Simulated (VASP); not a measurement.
# ZnO (P6_3mc) in VASP: elastic constants with PBEsol

Aim: the elastic constants of ZnO with PBEsol.

Everything below comes from runs of VASP 6.6.1. Logs are shortened: lines on timing, memory, paths and dates and some standing lists are left out, and cuts for length are marked.

### Step 1. The cell of the first run

It takes space group P6_3mc (No. 186, hexagonal). The conventional cell has a = 3.139 Å, b = 3.139 Å, c = 5.068 Å, α = 90.00°, β = 90.00°, γ = 120.00°. Within 2.5 Å of Zn (site symmetry 3m) lie 4 O at 1.91 to 1.92 Å. Within 2.5 Å of O (site symmetry 3m) lie 4 Zn at 1.91 to 1.92 Å.

### Step 2. Elastic constants, PBEsol

INCAR reads:

```
SYSTEM = ZnO
  PREC = Accurate
  ENCUT = 600
  EDIFF = 1E-8
  ISMEAR = 0
  SIGMA = 0.01
  LREAL = .False.
  LASPH = .True.
  NELM = 80
  ALGO = Normal
  ISIF = 3
  LWAVE = .False.
  LCHARG = .True.
  GGA = PS
  IBRION = 6
  NFREE = 2
  POTIM = 0.015
  NSW = 1
```

KPOINTS reads:

```
Automatic mesh
0
Gamma
  8 8 4
  0 0 0
```

POSCAR reads:

```
ZnO
1.0
    3.1390868346      0.0000000000      0.0000000000
   -1.5695434173      2.7185289435      0.0000000000
    0.0000000000      0.0000000000      5.0679599720
Zn O
2 2
Direct
    0.3333333333      0.6666666667      0.5001232090
    0.6666666667      0.3333333333      0.0001232090
    0.6666666667      0.3333333333      0.3788867910
    0.3333333333      0.6666666667      0.8788867910
```

Potentials or basis: VASP PAW PBE potentials, release 64 (Zn, O).

Run with:

```sh
cat potpaw_PBE.64/Zn/POTCAR potpaw_PBE.64/O/POTCAR > POTCAR
mpirun -np 1 vasp_std > vasp.out
```

OUTCAR:

```text
SYSTEM = ZnO
   PREC = Accurate
   ENCUT = 600
   EDIFF = 1E-8
   ISMEAR = 0
   LREAL = .False.
   LASPH = .True.
   NELM = 80
   ISIF = 3
   GGA = PS
   IBRION = 6
   NFREE = 2
   POTIM = 0.015
   NSW = 1

 ion  position               nearest neighbor table
   1  0.333  0.667  0.500-   3 1.91   3 1.91   3 1.91   4 1.92
   2  0.667  0.333  0.000-   4 1.91   4 1.91   4 1.91   3 1.92
   3  0.667  0.333  0.379-   1 1.91   1 1.91   1 1.91   2 1.92
   4  0.333  0.667  0.879-   2 1.91   2 1.91   2 1.91   1 1.92

  LATTYP: Found a hexagonal cell.
 ALAT       =     3.1390868346
 C/A-ratio  =     1.6144695063

  Lattice vectors:

 A1 = (   3.1390868346,   0.0000000000,   0.0000000000)
 A2 = (  -1.5695434173,   2.7185289435,   0.0000000000)
 A3 = (   0.0000000000,   0.0000000000,   5.0679599720)

Analysis of symmetry for initial positions (statically):
=====================================================================
 Subroutine PRICEL returns:
 Original cell was already a primitive cell.

 Routine SETGRP: Setting up the symmetry group for a
 hexagonal supercell.

 Subroutine GETGRP returns: Found 12 space group operations
 (whereof  6 operations were pure point group operations)
 out of a pool of 24 trial point group operations.

The static configuration has the point symmetry C_3v.
 The point group associated with its full space group is C_6v.

Analysis of symmetry for dynamics (positions and initial velocities):
=====================================================================
 Subroutine PRICEL returns:
 Original cell was already a primitive cell.

 Routine SETGRP: Setting up the symmetry group for a
 hexagonal supercell.

 Subroutine GETGRP returns: Found 12 space group operations
[... 372 lines left out ...]
      4      -4.2669      2.00000
      5      -4.2669      2.00000
      6      -4.2423      2.00000
[... 589 lines left out ...]
     21      11.0348      0.00000
     22      11.1069      0.00000

 [... further k-points ...]

------------------------ aborting loop because EDIFF is reached ----------------------------------------

  FORCE on cell =-STRESS in cart. coord.  units (eV):
  Direction    XX          YY          ZZ          XY          YZ          ZX
  --------------------------------------------------------------------------------------
  -------------------------------------------------------------------------------------
  Total        4.2709725      4.2709725      4.6157233      0.0000000      0.0000000      0.0000000
  in kB      158.2220060    158.2220060    170.9936093      0.0000000      0.0000000      0.0000000
  external PRESSURE =     162.4792071 kB  Pullay stress =       0.0000000 kB
[... 19 lines left out ...]
  FREE ENERGIE OF THE ION-ELECTRON SYSTEM (eV)
  ---------------------------------------------------
  free  energy   TOTEN  =       -19.2120822619 eV

  energy  without entropy=      -19.2120822619  energy(sigma->0) =      -19.21208226

 INTERNAL STRAIN TENSORS FROM STRAINED CELLS
 ============================================

 INTERNAL STRAIN TENSOR FOR ION    1 for displacements in x,y,z  (eV/Angst):
          X           Y           Z          XY          YZ          ZX
  --------------------------------------------------------------------------------
  x    -0.00000    -0.00000     0.00000   -11.40100     0.00000    -7.31667
  y   -11.44061    11.46833    -0.00000     0.00002    -7.31224     0.00002
  z    -7.40657    -7.41034    14.61964     0.00006    -0.00538     0.00004

 INTERNAL STRAIN TENSORS FROM DISPLACED ATOMS
 ============================================

 INTERNAL STRAIN TENSOR FOR ION    1 for displacements in x,y,z  (eV/Angst):
          X           Y           Z          XY          YZ          ZX
  --------------------------------------------------------------------------------
  x    -0.00000    -0.00000     0.00000   -11.41595     0.00000    -7.31595
  y   -11.41595    11.41595     0.00000     0.00000    -7.31595    -0.00000
  z    -7.39754    -7.39754    14.53013     0.00000     0.00000     0.00000

 INTERNAL STRAIN TENSOR FOR ION    4 for displacements in x,y,z  (eV/Angst):
          X           Y           Z          XY          YZ          ZX
  --------------------------------------------------------------------------------
  x     0.00000     0.00000     0.00000   -12.40187     0.00000     7.32099
  y   -12.40187    12.40187     0.00000     0.00000     7.32099    -0.00000
  z     7.37888     7.37888   -14.56010     0.00000     0.00000     0.00000

 Eigenvectors and eigenvalues of the dynamical matrix
 ----------------------------------------------------

   1 f  =   18.112255 THz   113.802657 2PiTHz  604.159808 cm-1    74.906236 meV
             X         Y         Z           dx          dy          dz
     -0.000000  1.812353  2.534604    -0.000000   -0.000000   -0.139676
      1.569543  0.906176  0.000624     0.000000    0.000000    0.139676
      1.569543  0.906176  1.920183     0.000000    0.000000   -0.693174
     -0.000000  1.812353  4.454163    -0.000000   -0.000000    0.693174
[... 71 lines left out ...]
  12 f/i=    0.004228 THz     0.026565 2PiTHz    0.141029 cm-1     0.017485 meV
             X         Y         Z           dx          dy          dz
     -0.000000  1.812353  2.534604    -0.628286   -0.082727   -0.000000
      1.569543  0.906176  0.000624    -0.628286   -0.082727   -0.000000
      1.569543  0.906176  1.920183    -0.311023   -0.040953   -0.000000
     -0.000000  1.812353  4.454163    -0.311023   -0.040953   -0.000000

--------------------------------------------------------------------------------------------------------

 ELASTIC MODULI CONTR FROM IONIC RELAXATION (kBar)
 Direction    XX          YY          ZZ          XY          YZ          ZX
 --------------------------------------------------------------------------------
 XX       -1351.0817    495.6236    842.0658      0.0000      0.0000      0.0000
 YY         495.6236  -1351.0817    842.0658     -0.0000     -0.0000     -0.0000
 ZZ         842.0658    842.0658  -1657.7663      0.0000     -0.0000      0.0000
 XY           0.0000     -0.0000      0.0000   -923.3526      0.0000      0.0000
 YZ          -0.0000     -0.0000     -0.0000      0.0000   -386.5938      0.0000
 ZX           0.0000     -0.0000      0.0000     -0.0000      0.0000   -386.5937
 --------------------------------------------------------------------------------

 TOTAL ELASTIC MODULI (kBar)
 Direction    XX          YY          ZZ          XY          YZ          ZX
 --------------------------------------------------------------------------------
 XX        2312.0718   1854.5981   1738.6844      0.0000      0.0000      0.0000
 YY        1854.5981   2312.0718   1738.6844     -0.0000     -0.0000     -0.0000
 ZZ        1738.6844   1738.6844   2464.6851      0.0000     -0.0000      0.0000
 XY           0.0000     -0.0000      0.0000    228.7368      0.0000      0.0000
 YZ          -0.0000     -0.0000     -0.0000      0.0000    227.0410      0.0000
 ZX           0.0000     -0.0000      0.0000     -0.0000      0.0000    227.0411
 --------------------------------------------------------------------------------
```

stdout:

```text
POSCAR found type information on POSCAR ZnO
 POSCAR found :  2 types and       4 ions
 scaLAPACK will be used
 -----------------------------------------------------------------------------
|                                                                             |
|                                                                             |
|     You enforced a specific xc type in the INCAR file but a different       |
|     I HOPE YOU KNOW WHAT YOU ARE DOING!                                     |
[... 40 lines left out ...]
 Finite differences progress:
 bond charge predicted
 Finite differences progress:
 bond charge predicted
 Finite differences progress:
 bond charge predicted
 Finite differences progress:
 bond charge predicted
 Finite differences progress:
 bond charge predicted
 Finite differences progress:
 bond charge predicted
 Finite differences progress:
```

Wall time 31 min (1 thread of AMD EPYC 9755, shared host); peak memory 0.33 GiB.

What came out:

```
Voigt bulk modulus                                      : 213 GPa
Highest phonon frequency at Γ, LO-TO splitting left out : 604 cm⁻¹
```

Phonon frequencies in cm⁻¹ (negative: imaginary):
| q point | frequencies |
| --- | --- |
| (0.000, 0.000, 0.000) | 0 0 0 67 67 272 447 466 466 504 504 604 |

Elastic tensor in Voigt notation (GPa, in the Cartesian axes of the cell as first typed):
```
247 202 190   0   0   0
202 247 190   0   0   0
190 190 263   0   0   0
  0   0   0  23   0   0
  0   0   0   0  23   0
  0   0   0   0   0  23
```

Clamped-ion elastic tensor (GPa):
```
383 152 106   0   0   0
152 383 106   0   0   0
106 106 428   0   0   0
  0   0   0  61   0   0
  0   0   0   0  61   0
  0   0   0   0   0 115
```

On the elastic constants: the cell is under a pressure of 16.2 GPa, the mean of the first three numbers on OUTCAR's first "in kB" line. That line isn't among those quoted here. By the convention of its IBRION = 6 tables, VASP leaves the pressure out of the nine constants of the upper-left block (C11, C12, …, C33). The slopes of stress against strain, which give the moduli and decide stability, include it. So 16.2 GPa was added to those nine, and the others, such as C44, are unchanged. That makes C11 247 GPa in place of 231, and the Voigt bulk modulus 213 GPa in place of 197. The table in the OUTCAR excerpt is as VASP printed it.

Caveat: the cell is under stress, which shifts elastic constants; the PAW data sets were made with another functional, which shifts forces and pressure a little.
